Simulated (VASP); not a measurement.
Input of a VASP 6.6.1 run:

INCAR

```
SYSTEM = Si
PREC     = Accurate       ! precision mode
ENCUT    = 520            ! plane-wave cutoff, eV
EDIFF    = 1E-8           ! SCF threshold, eV
ISMEAR   = -1             ! smearing method
SIGMA    = 0.05           ! smearing width, eV
LREAL    = .FALSE.        ! projectors in reciprocal space
LASPH    = .TRUE.         ! aspherical terms in the spheres
NELM     = 80             ! most SCF steps
ALGO     = Normal         ! electronic algorithm
ISIF     = 2              ! what is computed and relaxed
LWAVE    = .FALSE.        ! write WAVECAR
LCHARG   = .FALSE.        ! write CHGCAR
GGA      = PE             ! functional
LEFG     = .TRUE.       
NBANDS   = 8              ! bands
```

Contents of KPOINTS:

```
Automatic mesh
0
G
  18 18 18
  0 0 0
```

POSCAR

```
Si
1.0
   -1.5259232433      1.5259232433      1.5259232433
    1.5259232433     -1.5259232433      1.5259232433
    1.5259232433      1.5259232433     -1.5259232433
Si
1
Direct
    0.0000000000      0.0000000000      0.0000000000
```

Potentials or basis: VASP PAW PBE potentials, release 64 (Si).

Run with:

```sh
$ cat potpaw_PBE.64/Si/POTCAR > POTCAR
$ mpirun -np 1 vasp_std > vasp.out
```

**Question.** What does it give for the pressure?

**Answer.** 3.0 GPa.

**Question.** What does it give for the band gap on the k mesh?

**Answer.** Zero (band 2 reaches 22.05 eV, above the bottom of band 3 at 6.07 eV).

Caveat: without QUAD_EFG the Cq values of the log hold for a quadrupole moment of 1 mb, not for the nuclei.

Time and hardware: the VASP run behind this took 26 s of wall time on one MPI rank of Intel Xeon 6975P-C. The host was shared with other jobs, which can slow a run.
